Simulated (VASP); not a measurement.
# GaP (gw) (Imm2) in VASP: a series of runs

The runs below take GaP (gw) through single point, with PBEsol.

All numbers are computed with VASP 6.6.1; they aren't measurements. Logs are shortened: lines on timing, memory, paths and dates and some standing lists are left out, and cuts for length are marked.

## Step 1: The cell of the first run

It takes space group Imm2 (No. 44, orthorhombic). The conventional cell has a = 3.807 Å, b = 3.868 Å, c = 5.384 Å, α = 90.00°, β = 90.00°, γ = 90.00°. Ga (site symmetry mm2) has 4 P at 2.34 to 2.35 Å within 3.1 Å. Within 3.1 Å of P (site symmetry mm2) lie 4 Ga at 2.34 to 2.35 Å.

## Step 2: Single point, PBEsol

Input file INCAR:

```
ALGO = Normal
EDIFF = 1E-6
ENCUT = 500
GGA = PS
GGA_COMPAT = F
ISIF = 2
ISMEAR = 0
LASPH = T
LCHARG = T
LELF = T
LREAL = F
LVHAR = T
LWAVE = F
NBANDS = 16
NELM = 120
PREC = Accurate
SIGMA = 0.01
```

Input file KPOINTS:

```
k-points
0
Gamma
  4 4 4
```

Input file POSCAR:

```
GaP
1.0
    0.0213735703      2.7134061777      2.6920326074
    2.7134061777      0.0213735703      2.6920326074
    2.7347797480      2.7347797480      0.0000000000
Ga P
1 1
Direct
    0.0011817823      0.0011817823     -0.0011817823
    0.2488182177      0.2488182177      0.2511817823
```

Potentials or basis: VASP PAW PBE potentials, release 64 (Ga_d, P).

Started as:

```console
> cat potpaw_PBE.64/Ga_d/POTCAR potpaw_PBE.64/P/POTCAR > POTCAR
> mpirun -np 1 vasp_std > vasp.out
```

OUTCAR:

```text
EDIFF = 1E-6
   ENCUT = 500
   GGA = PS
   ISIF = 2
   ISMEAR = 0
   LASPH = T
   LREAL = F
   NELM = 120
   PREC = Accurate

 ion  position               nearest neighbor table
   1  0.001  0.001  0.999-   2 2.34   2 2.34   2 2.35   2 2.35
   2  0.249  0.249  0.251-   1 2.34   1 2.34   1 2.35   1 2.35

  LATTYP: Found a body centered orthorhombic cell.
 ALAT       =     3.8071090237
 B/A-ratio  =     1.0158791318
 C/A-ratio  =     1.4142135624

  Lattice vectors:

 A1 = (   2.7134061777,   0.0213735703,  -2.6920326074)
 A2 = (  -2.7134061777,  -0.0213735703,  -2.6920326074)
 A3 = (   0.0213735703,   2.7134061777,   2.6920326074)

Analysis of symmetry for initial positions (statically):
=====================================================================
 Subroutine PRICEL returns:
 Original cell was already a primitive cell.

 Routine SETGRP: Setting up the symmetry group for a
 body centered orthorhombic supercell.

 Subroutine GETGRP returns: Found  4 space group operations
 (whereof  4 operations were pure point group operations)
 out of a pool of  8 trial point group operations.

The static configuration has the point symmetry C_2v.

Analysis of symmetry for dynamics (positions and initial velocities):
=====================================================================
 Subroutine PRICEL returns:
 Original cell was already a primitive cell.

 Routine SETGRP: Setting up the symmetry group for a
 body centered orthorhombic supercell.

 Subroutine GETGRP returns: Found  4 space group operations
 (whereof  4 operations were pure point group operations)
 out of a pool of  8 trial point group operations.

The dynamic configuration has the point symmetry C_2v.

 Subroutine INISYM returns: Found  4 space group operations
 (whereof  4 operations are pure point group operations),
 and found     1 'primitive' translations

----------------------------------------------------------------------------------------

                                     Primitive cell

  volume of cell :      39.6381

  direct lattice vectors                    reciprocal lattice vectors
[... 73 lines left out ...]
   ICHARG =      2    charge: 1-file 2-atom 10-const
   ISPIN  =      1    spin polarized calculation?
   LNONCOLLINEAR =      F non collinear calculations
   LSORBIT =      F    spin-orbit coupling
   LASPH  =      T    aspherical Exc in radial PAW
   ENCUT  =  500.0 eV  36.75 Ry    6.06 a.u.   6.97  6.97  7.05*2*pi/ulx,y,z
   NELM   =    120;   NELMIN=  2; NELMDL= -5     # of ELM steps
   EDIFF  = 0.1E-05   stopping-criterion for ELM
   LREAL  =      F    real-space projection
   EDIFFG = 0.1E-04   stopping-criterion for IOM
   NSW    =      0    number of steps for IOM
   IBRION =     -1    ionic relax: 0-MD 1-quasi-New 2-CG
   NFREE  =      0    steps in history (QN), initial steepest desc. (CG)
   ISIF   =      2    stress and relaxation
   ISYM   =      2    0-nonsym 1-usesym 2-fastsym
   POTIM  = 0.5000    time-step for ionic-motion
   TEBEG  =    0.0;   TEEND  =   0.0 temperature during run
   PSTRESS=    0.0 pullay stress
   NELECT =      18.0000    total number of electrons
   NUPDOWN=      -1.0000    fix difference up-down
   EMIN   =  10.00;   EMAX   =-10.00  energy-range for DOS
   EFERMI =   0.00;   METHOD = LEGACY
   ISMEAR =     0;   SIGMA  =   0.01  broadening in eV -4-tet -1-fermi 0-gaus
   EFERMI_NEDOS =   21; number of points for ismear=-14 and -15
   IALGO  =     38    algorithm
   IMIX   =      4    mixing-type and parameters
     AMIX     =   0.40;   BMIX     =  1.00
     AMIX_MAG =   1.60;   BMIX_MAG =  1.00
  volume/ion in A,a.u.               =      19.82       133.75
  Fermi-wavevector in a.u.,A,eV,Ry     =   1.258330  2.377900 21.543401  1.583395
  Thomas-Fermi vector in A             =   2.391945
   LORBIT       =      0    0 simple, 1 ext, 2 COOP (PROOUT), +10 PAW based schemes
   GGA     = PS    functional components
   LHFCALC =     F    Hartree Fock is set to
   AEXX    =    0.0000 exact exchange contribution
   IVDW    =     0    specifies the selected vdW correction
   LEPSILON=     F    determine dielectric tensor
   LRPA    =     F    only Hartree local field effects (RPA)
 non-spin polarized calculation
 Gauss-broadening in eV      SIGMA  =   0.01
  energy-cutoff  :      500.00
  volume of cell :       39.64
 maximum number of plane-waves:      1016
   NGX = 13   NGY = 13   NGZ = 15

 number of electron      18.0000005 magnetization

 Free energy of the ion-electron system (eV)
  ---------------------------------------------------
  ext. energy  EPLUGINS =         0.00000000
  ---------------------------------------------------
  free energy    TOTEN  =        -9.76606335 eV

  energy without entropy =       -9.76606335  energy(sigma->0) =       -9.76606335

 E-fermi :   4.9375     XC(G=0): -10.0981

 val. band max:        4.8858666963   @ k =   0.0000   0.0000   0.0000
 cond. band min:       6.1744842744   @ k =   0.5000   0.5000   0.0000
 fundamental gap:      1.2886175782
 Fermi energy:         4.9375051435

 k-point     1 :       0.0000    0.0000    0.0000
  band No.  band energies     occupation
      1      -9.7937      2.00000
      2      -9.7933      2.00000
      3      -9.7912      2.00000
      4      -9.6876      2.00000
      5      -9.6865      2.00000
      6      -7.8604      2.00000
[... 319 lines left out ...]
      3      -9.7289      2.00000
      4      -9.7026      2.00000
      5      -9.6787      2.00000
      6      -4.6499      2.00000
[... 8 lines left out ...]
     15      16.6873      0.00000
     16      18.6227      0.00000

------------------------ aborting loop because EDIFF is reached ----------------------------------------

  FORCE on cell =-STRESS in cart. coord.  units (eV):
  Direction    XX          YY          ZZ          XY          YZ          ZX
  --------------------------------------------------------------------------------------
  -------------------------------------------------------------------------------------
  Total        0.3587914      0.3587914      0.4994266     -0.2601253      0.0000000      0.0000000
  in kB       14.5023914     14.5023914     20.1868843    -10.5142966      0.0000000      0.0000000
  external PRESSURE =      16.3972224 kB  Pullay stress =       0.0000000 kB

 VOLUME and BASIS-vectors are now :
 -----------------------------------------------------------------------------
  energy-cutoff  :      500.00
  volume of cell :       39.64
      direct lattice vectors                 reciprocal lattice vectors
     0.021373570  2.713406178  2.692032607    -0.185733263  0.185733263  0.185733263
     2.713406178  0.021373570  2.692032607     0.185733263 -0.185733263  0.185733263
     2.734779748  2.734779748  0.000000000     0.182830080  0.182830080 -0.185733263

 POSITION                                       TOTAL-FORCE (eV/Angst)
 -----------------------------------------------------------------------------------
      2.73478      2.73478      0.00636        -0.000000     -0.000000     -0.007880
      1.36739      1.36739      1.33965         0.000000      0.000000      0.007880
 -----------------------------------------------------------------------------------
    total drift:                                0.000001      0.000001     -0.000309

  FREE ENERGIE OF THE ION-ELECTRON SYSTEM (eV)
  ---------------------------------------------------
  free  energy   TOTEN  =        -9.7660633512 eV

  energy  without entropy=       -9.7660633512  energy(sigma->0) =       -9.76606335
```

stdout:

```text
POSCAR found type information on POSCAR GaP
 POSCAR found :  2 types and       2 ions
 scaLAPACK will be used
 -----------------------------------------------------------------------------
|                                                                             |
|                                                                             |
|     You enforced a specific xc type in the INCAR file but a different       |
|     I HOPE YOU KNOW WHAT YOU ARE DOING!                                     |
|                                                                             |
 -----------------------------------------------------------------------------

 LDA part: xc-table for (Slater+PW92), standard interpolation
 POSCAR, INCAR and KPOINTS ok, starting setup
 FFT: planning ... GRIDC
 FFT: planning ... GRID_SOFT
 FFT: planning ... GRID
 WAVECAR not read
 entering main loop
```

It took 9.4 s on 1 thread of Intel Xeon Platinum 8488C (Sapphire Rapids), shared host; peak memory 0.15 GiB.

Results:

```yaml
Free_energy: -9.7661 eV
Pressure: 1.6 GPa
Largest_force: 0.008 eV/Å
Band_gap_on_the_k_mesh: 1.29 eV, indirect (least direct gap 1.85 eV)
```

Forces on the atoms (eV/Å):
```
Ga   0.000  0.000 -0.008
P    0.000  0.000  0.008
```

Caveat: the k points lie up to 0.51 Å⁻¹ apart; the PAW data sets were made with another functional, which shifts forces and pressure a little. Expect the measured gap to be larger: semilocal functionals such as PBEsol lack the derivative discontinuity.

## Step 3: Single point, PBEsol

Input file INCAR:

```
SYSTEM = GaP
ALGO = Normal
EDIFF = 1E-6
ENCUT = 500
GGA = PS
GGA_COMPAT = .False.
ISIF = 2
ISMEAR = 0
LASPH = .True.
LCHARG = .False.
LREAL = .False.
LWAVE = .False.
NBANDS = 16
NELM = 120
PREC = Accurate
SIGMA = 0.01
```

Input file KPOINTS:

```
k-points
0
Gamma
  4 4 4
  0 0 0
```

POSCAR is that of step 2.

Potentials or basis: VASP PAW PBE potentials, release 64 (Ga_d, P).

Started as:

```console
> cat potpaw_PBE.64/Ga_d/POTCAR potpaw_PBE.64/P/POTCAR > POTCAR
> mpirun -np 1 vasp_std > vasp.out
```

OUTCAR:

```text
SYSTEM = GaP
   EDIFF = 1E-6
   ENCUT = 500
   GGA = PS
   ISIF = 2
   ISMEAR = 0
   LASPH = .True.
   LREAL = .False.
   NELM = 120
   PREC = Accurate

 ion  position               nearest neighbor table
   1  0.001  0.001  0.999-   2 2.34   2 2.34   2 2.35   2 2.35
   2  0.249  0.249  0.251-   1 2.34   1 2.34   1 2.35   1 2.35

  LATTYP: Found a body centered orthorhombic cell.
 ALAT       =     3.8071090237
 B/A-ratio  =     1.0158791318
 C/A-ratio  =     1.4142135624

  Lattice vectors:

 A1 = (   2.7134061777,   0.0213735703,  -2.6920326074)
 A2 = (  -2.7134061777,  -0.0213735703,  -2.6920326074)
 A3 = (   0.0213735703,   2.7134061777,   2.6920326074)

Analysis of symmetry for initial positions (statically):
=====================================================================
 Subroutine PRICEL returns:
 Original cell was already a primitive cell.

 Routine SETGRP: Setting up the symmetry group for a
 body centered orthorhombic supercell.

 Subroutine GETGRP returns: Found  4 space group operations
 (whereof  4 operations were pure point group operations)
 out of a pool of  8 trial point group operations.

The static configuration has the point symmetry C_2v.
[... 153 lines left out ...]

 E-fermi :   4.9375     XC(G=0): -10.0981

 val. band max:        4.8858666963   @ k =   0.0000   0.0000   0.0000
 cond. band min:       6.1744842744   @ k =   0.5000   0.5000   0.0000
 fundamental gap:      1.2886175782
 Fermi energy:         4.9375051435

 k-point     1 :       0.0000    0.0000    0.0000
  band No.  band energies     occupation
      1      -9.7937      2.00000
      2      -9.7933      2.00000
      3      -9.7912      2.00000
      4      -9.6876      2.00000
      5      -9.6865      2.00000
      6      -7.8604      2.00000
[... 319 lines left out ...]
      3      -9.7289      2.00000
      4      -9.7026      2.00000
      5      -9.6787      2.00000
      6      -4.6499      2.00000
[... 8 lines left out ...]
     15      16.6873      0.00000
     16      18.6227      0.00000

------------------------ aborting loop because EDIFF is reached ----------------------------------------

  FORCE on cell =-STRESS in cart. coord.  units (eV):
  Direction    XX          YY          ZZ          XY          YZ          ZX
  --------------------------------------------------------------------------------------
  -------------------------------------------------------------------------------------
  Total        0.3587914      0.3587914      0.4994266     -0.2601253      0.0000000      0.0000000
  in kB       14.5023914     14.5023914     20.1868843    -10.5142966      0.0000000      0.0000000
  external PRESSURE =      16.3972224 kB  Pullay stress =       0.0000000 kB

 VOLUME and BASIS-vectors are now :
 -----------------------------------------------------------------------------
  energy-cutoff  :      500.00
  volume of cell :       39.64
      direct lattice vectors                 reciprocal lattice vectors
     0.021373570  2.713406178  2.692032607    -0.185733263  0.185733263  0.185733263
     2.713406178  0.021373570  2.692032607     0.185733263 -0.185733263  0.185733263
     2.734779748  2.734779748  0.000000000     0.182830080  0.182830080 -0.185733263

 POSITION                                       TOTAL-FORCE (eV/Angst)
 -----------------------------------------------------------------------------------
      2.73478      2.73478      0.00636        -0.000000     -0.000000     -0.007880
      1.36739      1.36739      1.33965         0.000000      0.000000      0.007880
 -----------------------------------------------------------------------------------
    total drift:                                0.000001      0.000001     -0.000309

  FREE ENERGIE OF THE ION-ELECTRON SYSTEM (eV)
  ---------------------------------------------------
  free  energy   TOTEN  =        -9.7660633512 eV

  energy  without entropy=       -9.7660633512  energy(sigma->0) =       -9.76606335
```

stdout:

```text
POSCAR found type information on POSCAR GaP
 POSCAR found :  2 types and       2 ions
 scaLAPACK will be used
 -----------------------------------------------------------------------------
|                                                                             |
|                                                                             |
|     You enforced a specific xc type in the INCAR file but a different       |
|     I HOPE YOU KNOW WHAT YOU ARE DOING!                                     |
|                                                                             |
 -----------------------------------------------------------------------------

 LDA part: xc-table for (Slater+PW92), standard interpolation
 POSCAR, INCAR and KPOINTS ok, starting setup
 FFT: planning ... GRIDC
 FFT: planning ... GRID_SOFT
 FFT: planning ... GRID
 WAVECAR not read
 entering main loop
```

It took 13 s on 1 thread of Intel Xeon Platinum 8488C (Sapphire Rapids), shared host; peak memory 0.15 GiB.

What came out:

```yaml
Free_energy: -9.7661 eV
Pressure: 1.6 GPa
Largest_force: 0.008 eV/Å
Band_gap_on_the_k_mesh: 1.29 eV, indirect (least direct gap 1.85 eV)
```

Forces in eV/Å, atoms in the order of the input:
```
Ga   0.000  0.000 -0.008
P    0.000  0.000  0.008
```

Caveat: the k points lie up to 0.51 Å⁻¹ apart; the PAW data sets were made with another functional, which shifts forces and pressure a little. A k mesh can miss the band edges.
